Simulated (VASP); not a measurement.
# Cs2Ta (P6/mmm) in VASP: further runs, part 2 of 2

VASP 6.6.1.

### Step 3. Single point, PBE

This run uses another cell than the first one, of 42.13 Å³/atom.

File INCAR:

```
SYSTEM = Cs2Ta
  PREC = Accurate
  ENCUT = 520
  EDIFF = 1E-6
  ISMEAR = 0
  SIGMA = 0.1
  LREAL = .False.
  LASPH = .True.
  NELM = 60
  ALGO = Fast
  ISIF = 2
  LWAVE = .False.
  LCHARG = .False.
  GGA = PE
  NBANDS = 22
```

File KPOINTS:

```
regular mesh
0
Gamma
  6 6 4
  0 0 0
```

File POSCAR:

```
Cs2Ta
1.0
    6.7091826438      0.0000000000      0.0000000000
   -3.3545913220      5.8103226082      0.0000000000
    0.0000000000      0.0000000000      3.2424970555
Cs Ta
2 1
Direct
    0.3333333333      0.6666666667      0.5000000000
    0.6666666667      0.3333333333      0.5000000000
    0.0000000000      0.0000000000      0.0000000000
```

Potentials or basis: VASP PAW PBE potentials, release 64 (Cs_sv, Ta_pv).

Command:

```bash
$ cat potpaw_PBE.64/Cs_sv/POTCAR potpaw_PBE.64/Ta_pv/POTCAR > POTCAR
$ mpirun -np 1 vasp_std > vasp.out
```

It took 2.3 min on 1 thread of Intel Xeon 8259CL, shared host; peak memory 0.23 GiB.

The run converged. Its results:

| Quantity | Value |
| --- | --- |
| Free energy | -7.7621 eV |
| Pressure | 0.0 GPa |
| Band gap on the k mesh | zero (an odd number of electrons rules out a gap without spin polarisation) |

Levels at points of the mesh, in eV from the Fermi level:
| k point | band 11 | band 12 | band 13 | band 14 | band 15 | band 16 | band 17 | band 18 | band 19 | band 20 |
| --- | --- | --- | --- | --- | --- | --- | --- | --- | --- | --- |
| (0.00, 0.00, 0.00) | -8.02 | -3.94 | -0.93 | 0.17 | 0.17 | 0.47 | 0.47 | 2.08 | 2.08 | 2.11 |
| (0.50, 0.00, 0.00) | -8.07 | -3.46 | -0.64 | -0.48 | -0.33 | -0.07 | 0.74 | 2.07 | 2.10 | 2.29 |
| (0.00, 0.00, 0.50) | -9.15 | -0.71 | -0.71 | -0.54 | -0.45 | -0.45 | 0.51 | 1.69 | 1.69 | 2.15 |
| (0.50, 0.00, 0.50) | -9.05 | -1.36 | -0.78 | -0.64 | -0.06 | 0.41 | 0.62 | 1.16 | 1.47 | 2.72 |

Caveat: the k points lie up to 0.48 Å⁻¹ apart, too coarse for converged energies and pressures of a metal; spin-orbit coupling is left out, which moves the levels of the heavy elements.

### Step 4. Single point, PBE

This run uses another cell than the first one, of 33.20 Å³/atom.

File INCAR:

```
ALGO = Fast
EDIFF = 1E-7
ENCUT = 520
GGA = PE
ISIF = 2
ISMEAR = 0
LASPH = T
LCHARG = F
LREAL = F
LWAVE = F
NBANDS = 22
NELM = 60
PREC = Accurate
SIGMA = 0.1
```

File KPOINTS:

```
k-points
0
Gamma
  6 6 6
```

File POSCAR:

```
Cs2Ta
1.0
    5.4682090643      0.0000000000      0.0000000000
   -2.7341045322      4.7356079629      0.0000000000
    0.0000000000      0.0000000000      3.8461424959
Cs Ta
2 1
Direct
    0.3333333333      0.6666666667      0.5000000000
    0.6666666667      0.3333333333      0.5000000000
    0.0000000000      0.0000000000      0.0000000000
```

Command:

```bash
$ cat potpaw_PBE.64/Cs_sv/POTCAR potpaw_PBE.64/Ta_pv/POTCAR > POTCAR
$ mpirun -np 1 vasp_std > vasp.out
```

It took 2.6 min on 1 thread of Intel Xeon 8259CL, shared host; peak memory 0.22 GiB.

It converged, with:

```yaml
Free_energy: -6.1704 eV
Pressure: 7.6 GPa
Band_gap_on_the_k_mesh: zero (an odd number of electrons rules out a gap without spin polarisation)
```

Stress tensor (GPa, compression positive):
```
12.90  0.00  0.00
 0.00 12.90  0.00
 0.00  0.00 -3.05
```

Levels at points of the mesh, in eV from the Fermi level:
```tsv
k point	band 13	band 14	band 15	band 16	band 17	band 18
(0.00, 0.00, 0.00)	-1.31	0.39	0.39	0.76	0.76	2.33
(0.50, 0.00, 0.00)	-0.74	-0.09	0.14	0.42	0.53	1.06
(0.00, 0.00, 0.50)	-1.15	-0.39	-0.10	-0.10	-0.03	2.31
(0.50, 0.00, 0.50)	-0.33	-0.27	-0.18	0.18	0.44	0.53
```

Caveat: the stress differs along the axes, from -3 to 13 GPa; spin-orbit coupling is left out, which moves the levels of the heavy elements.

### Step 5. Relaxation of cell and atoms, PBE

This run uses another cell than the first one, of 42.13 Å³/atom.

File INCAR:

```
SYSTEM = Cs2Ta
  ALGO = Normal
  EDIFF = 1E-7
  EDIFFG = -0.04
  ENCUT = 600
  GGA = PE
  IBRION = 2
  ISIF = 3
  ISMEAR = 0
  LASPH = .TRUE.
  LCHARG = .FALSE.
  LREAL = .FALSE.
  LWAVE = .FALSE.
  NELM = 60
  NSW = 90
  PREC = Accurate
  SIGMA = 0.1
```

File KPOINTS:

```
k-points
0
G
  3 3 6
  0 0 0
```

File POSCAR:

```
Cs2Ta
1.0
    6.7091826438      0.0000000000      0.0000000000
   -3.3545913219      5.8103226082      0.0000000000
    0.0000000000      0.0000000000      3.2424970555
Cs Ta
2 1
Direct
    0.3333333333      0.6666666667      0.5000000000
    0.6666666667      0.3333333333      0.5000000000
    0.0000000000      0.0000000000      0.0000000000
```

Command:

```bash
$ cat potpaw_PBE.64/Cs_sv/POTCAR potpaw_PBE.64/Ta_pv/POTCAR > POTCAR
$ mpirun -np 1 vasp_std > vasp.out
```

Run time: 2.5 min. Hardware: 1 thread of Intel Xeon 8259CL, shared host; peak memory 0.26 GiB.

The run converged. Its results:

- Free energy: -7.8693 eV
- Relaxed volume: 41.76 Å³/atom
- Relaxed cell: a = 6.712 Å, b = 6.712 Å, c = 3.211 Å, α = 90.00°, β = 90.00°, γ = 120.00°
- Space group after relaxing (to 0.1 Å): P6/mmm (No. 191)
- Energy gained by relaxing: 1.0 meV/atom
- Ionic steps: 2
- Pressure after relaxing: 0.0 GPa
- Band gap on the k mesh: zero (an odd number of electrons rules out a gap without spin polarisation)

Step by step:
```tsv
step	energy change (eV)	largest force (eV/Å)	pressure (GPa)	volume (Å³)
1	0.0000	0.0000	-0.23	126.40
2	-0.0030	0.0000	0.02	125.29
```

Final structure:
```
Cs Ta
1.0
     6.71237    0.00000    0.00000
    -3.35618    5.81308    0.00000
     0.00000    0.00000    3.21100
Cs Ta
2 1
Direct
  0.33333 0.66667 0.50000
  0.66667 0.33333 0.50000
  0.00000 0.00000 0.00000
```

Levels at points of the mesh, in eV from the Fermi level:
| k point | band 10 | band 11 | band 12 | band 13 | band 14 | band 15 | band 16 | band 17 | band 18 |
| --- | --- | --- | --- | --- | --- | --- | --- | --- | --- |
| (0.00, 0.00, 0.00) | -8.20 | -8.04 | -3.93 | -0.82 | 0.18 | 0.18 | 0.38 | 0.38 | 2.04 |
| (0.00, 0.00, 0.50) | -9.26 | -9.26 | -0.63 | -0.63 | -0.52 | -0.52 | -0.52 | 0.56 | 1.57 |

Caveat: the k points lie up to 0.36 Å⁻¹ apart in the final cell, too coarse for converged energies and pressures of a metal; spin-orbit coupling is left out, which moves the levels of the heavy elements.

### Step 6. Relaxation of cell and atoms, PBE

This run uses another cell than the first one, of 33.20 Å³/atom.

File INCAR:

```
PREC = Accurate ; ENCUT = 600
EDIFF = 1E-7 ; ISMEAR = 0
SIGMA = 0.1 ; LREAL = F
LASPH = T ; NELM = 80
ALGO = Fast ; ISIF = 3
LWAVE = F ; LCHARG = F
GGA = PE ; IBRION = 2
NSW = 90 ; EDIFFG = -0.04
```

File KPOINTS:

```
Automatic mesh
0
Gamma
  6 6 4
```

File POSCAR:

```
Cs2Ta
1.0
    5.4682090643      0.0000000000      0.0000000000
   -2.7341045322      4.7356079629      0.0000000000
    0.0000000000      0.0000000000      3.8461424959
Cs Ta
2 1
Direct
    0.3333333333      0.6666666667      0.5000000000
    0.6666666667      0.3333333333      0.5000000000
    0.0000000000      0.0000000000      0.0000000000
```

Potentials or basis: VASP PAW PBE potentials, release 64 (Cs_sv, Ta_pv).

Command:

```bash
$ cat potpaw_PBE.64/Cs_sv/POTCAR potpaw_PBE.64/Ta_pv/POTCAR > POTCAR
$ mpirun -np 1 vasp_std > vasp.out
```

Run time: 24 min. Hardware: 1 thread of Intel Xeon 8259CL, shared host; peak memory 0.26 GiB.

Results (log left out):

```yaml
Free_energy: -7.7575 eV
Relaxed_volume: 42.09 Å³/atom
Relaxed_cell: a = 6.709 Å, b = 6.709 Å, c = 3.240 Å, α = 90.00°, β = 90.00°, γ = 120.00°
Space_group_after_relaxing_to_0.1_Å: P6/mmm (No. 191)
Energy_gained_by_relaxing: 514.6 meV/atom
Ionic_steps: 10
Pressure_after_relaxing: 0.0 GPa
Band_gap_on_the_k_mesh: zero (an odd number of electrons rules out a gap without spin polarisation)
```

The path:
```csv
step,energy change (eV),largest force (eV/Å),pressure (GPa),volume (Å³)
1,0.0000,0.0000,7.04,99.60
2,-1.0814,0.0000,0.50,121.29
3,-1.2512,0.0000,-0.72,131.42
4,-1.3023,0.0000,-1.91,152.28
5,-1.3171,0.0000,-1.57,144.22
6,-1.4977,0.0000,-1.08,136.11
7,-1.5321,0.0000,-0.49,132.11
8,-1.5321,0.0000,-0.45,131.86
9,-1.5413,0.0000,-0.22,128.81
10,-1.5439,0.0000,0.00,126.28
```

Final structure:
```cif
data_structure
_symmetry_space_group_name_H-M 'P 1'
_symmetry_Int_Tables_number 1
_cell_length_a 6.7090
_cell_length_b 6.7090
_cell_length_c 3.2395
_cell_angle_alpha 90.000
_cell_angle_beta 90.000
_cell_angle_gamma 120.000
_cell_volume 126.28
loop_
_atom_site_label
_atom_site_type_symbol
_atom_site_fract_x
_atom_site_fract_y
_atom_site_fract_z
_atom_site_occupancy
Cs1 Cs 0.33333 0.66667 0.50000 1
Cs2 Cs 0.66667 0.33333 0.50000 1
Ta1 Ta 0.00000 0.00000 0.00000 1
```

Levels at points of the mesh, in eV from the Fermi level:
```csv
k point,band 12,band 13,band 14,band 15,band 16,band 17,band 18
"(0.00, 0.00, 0.00)",-3.95,-0.93,0.17,0.17,0.47,0.47,2.09
"(0.50, 0.00, 0.00)",-3.46,-0.64,-0.48,-0.33,-0.07,0.74,2.08
"(0.00, 0.00, 0.50)",-0.72,-0.72,-0.54,-0.45,-0.45,0.51,1.68
"(0.50, 0.00, 0.50)",-1.36,-0.79,-0.64,-0.06,0.41,0.62,1.16
```

Caveat: the k points lie up to 0.48 Å⁻¹ apart in the final cell, too coarse for converged energies and pressures of a metal; the volume moved by over 15 % at a fixed basis, so the end points are rough; spin-orbit coupling is left out, which moves the levels of the heavy elements.

### Step 7. Single point, PBE

This run uses another cell than the first one, of 41.84 Å³/atom.

File INCAR:

```
  PREC = Accurate
  ENCUT = 520
  EDIFF = 1E-6
  ISMEAR = 0
  SIGMA = 0.1
  LREAL = F
  LASPH = T
  NELM = 80
  ALGO = Fast
  ISIF = 2
  LWAVE = F
  LCHARG = T
  GGA = PE
  LELF = T
  LVHAR = T
  NBANDS = 22
```

File KPOINTS:

```
Automatic mesh
0
Gamma
  12 12 14
```

File POSCAR:

```
Cs2Ta
1.0
    6.7224937150      0.0000000000      0.0000000000
   -3.3612468575      5.8218503340      0.0000000000
    0.0000000000      0.0000000000      3.2074162731
Cs Ta
2 1
Direct
    0.3333333333      0.6666666667      0.5000000000
    0.6666666667      0.3333333333      0.5000000000
    0.0000000000      0.0000000000      0.0000000000
```

Command:

```bash
$ cat potpaw_PBE.64/Cs_sv/POTCAR potpaw_PBE.64/Ta_pv/POTCAR > POTCAR
$ mpirun -np 1 vasp_std > vasp.out
```

It took 14 min on 1 thread of Intel Xeon 8259CL, shared host; peak memory 0.5 GiB.

The run converged. Its results:

```
Free energy            : -7.8681 eV
Pressure               : 0.1 GPa
Band gap on the k mesh : zero (an odd number of electrons rules out a gap without spin polarisation)
```

Stress tensor (GPa, compression positive):
```
0.05 0.00 0.00
0.00 0.05 0.00
0.00 0.00 0.22
```

Levels at points of the mesh, in eV from the Fermi level:
```tsv
k point	band 11	band 12	band 13	band 14	band 15	band 16	band 17	band 18
(0.00, 0.00, 0.00)	-7.96	-3.93	-0.87	0.19	0.19	0.43	0.43	2.11
(0.50, 0.00, 0.00)	-8.01	-3.43	-0.64	-0.43	-0.36	-0.06	0.69	2.27
(0.00, 0.00, 0.50)	-9.19	-0.66	-0.66	-0.49	-0.46	-0.46	0.59	1.64
(0.50, 0.00, 0.50)	-9.09	-1.33	-0.73	-0.59	-0.11	0.46	0.67	1.25
```

Caveat: spin-orbit coupling is left out, which moves the levels of the heavy elements.

### Step 8. Overview

| task | cell | k mesh | cutoff (eV) | gap on the mesh (eV) | pressure (GPa) | relaxed volume (Å³/atom) |
| --- | --- | --- | --- | --- | --- | --- |
| single point | a = 6.704, b = 6.704, c = 3.201 Å, angles 90.0, 90.0, 120.0°, 3 atoms | 3 × 3 × 6 | 520 | none | 0.1 | - |
| single point | a = 6.709, b = 6.709, c = 3.242 Å, angles 90.0, 90.0, 120.0°, 3 atoms | 6 × 6 × 4 | 520 | none | 0.0 | - |
| single point | a = 5.468, b = 5.468, c = 3.846 Å, angles 90.0, 90.0, 120.0°, 3 atoms | 6 × 6 × 6 | 520 | none | 7.6 | - |
| relaxation of cell and atoms | relaxed from a = 6.709, b = 6.709, c = 3.242 Å, angles 90.0, 90.0, 120.0°, 3 atoms | 3 × 3 × 6 | 600 | none | 0.0 | 41.76 |
| relaxation of cell and atoms | relaxed from a = 5.468, b = 5.468, c = 3.846 Å, angles 90.0, 90.0, 120.0°, 3 atoms | 6 × 6 × 4 | 600 | none | 0.0 | 42.09 |
| single point | a = 6.722, b = 6.722, c = 3.207 Å, angles 90.0, 90.0, 120.0°, 3 atoms | 12 × 12 × 14 | 520 | none | 0.1 | - |

Alike in all rows: level PBE; potentials or basis VASP PAW PBE potentials, release 64 (Cs_sv, Ta_pv); no spin polarisation; smearing gaussian 0.1 eV.

Caveats: some runs use coarse meshes; spin-orbit coupling is left out, which moves the levels of the heavy elements; the stress differs along the axes, from -3 to 13 GPa (at least some runs); the volume moved by over 15 % at a fixed basis, so the end points are rough (at least some runs).

Absolute energies hang on the potentials; compare differences alone.
